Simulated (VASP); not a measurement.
The system is K2S.

```
CELL_PARAMETERS angstrom
0.00000 3.63127 3.63127
3.63127 0.00000 3.63127
3.63127 3.63127 0.00000
ATOMIC_POSITIONS crystal
K 0.25000 0.25000 0.25000
K 0.75000 0.75000 0.75000
S 0.00000 0.00000 0.00000
```

Base run:

```yaml
Program: VASP 6.6.1
Functional: LDA
Potentials_or_basis: VASP PAW LDA potentials, release 64 (K_sv, S)
Cutoff: 500 eV
k_mesh: 6 × 6 × 6
Occupations: fermi-dirac, width 0.05 eV
Spin: no spin polarisation
```

Its results: band gap on the k mesh 2.25 eV (least direct gap 2.51 eV); pressure -0.6 GPa.

Task: The run is repeated on the same cell with these changes: functional from LDA to r2SCAN; potentials or basis from VASP PAW LDA potentials, release 64 (K_sv, S) to VASP PAW PBE potentials, release 64 (K_sv, S); cutoff from 500 eV to 550 eV. What comes out?

Result: Band gap on the k mesh 2.91 eV (least direct gap 3.16 eV); pressure 1.4 GPa.

Caveats: the PAW data sets were made with another functional, which shifts forces and pressure a little (at least some runs).

A k mesh can miss the band edges.

Wall-clock times with 3 atoms in the input: LDA single point, 37 s; r2SCAN single point, 2.4 min. They ran on one MPI rank of Intel Xeon Platinum 8375C (Ice Lake). Launch command: `mpirun -np 1 vasp_std > vasp.out`. This isn't a like-for-like benchmark. The hosts were shared with other jobs.
